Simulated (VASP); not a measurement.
A run of VASP 6.6.1:

Contents of INCAR:

```
ALGO = Normal ; EDIFF = 1E-6
ENCUT = 500 ; GGA = PE
GGA_COMPAT = F ; ISIF = 2
ISMEAR = 0 ; LASPH = T
LCHARG = F ; LREAL = F
LWAVE = F ; NBANDS = 12
NELM = 120 ; PREC = Accurate
SIGMA = 0.1
```

File KPOINTS:

```
k-points
0
Gamma
  20 20 20
```

POSCAR

```
Cr
1.0
   -1.4238877281      1.4238877281      1.4238877281
    1.4238877281     -1.4238877281      1.4238877281
    1.4238877281      1.4238877281     -1.4238877281
Cr
1
Direct
    0.0000000000      0.0000000000      0.0000000000
```

Potentials or basis: VASP PAW PBE potentials, release 64 (Cr_pv).

Run with:

```sh
$ cat potpaw_PBE.64/Cr_pv/POTCAR > POTCAR
$ mpirun -np 1 vasp_std > vasp.out
```

Hardware: 1 thread of AMD EPYC (Zen 3), on a shared host.

Problem. Estimate the wall time of this run.

Solution. It took 20 s on 1 thread of AMD EPYC (Zen 3) (shared host), peak memory 0.11 GiB. Counts: scf iterations 10, k points 256.
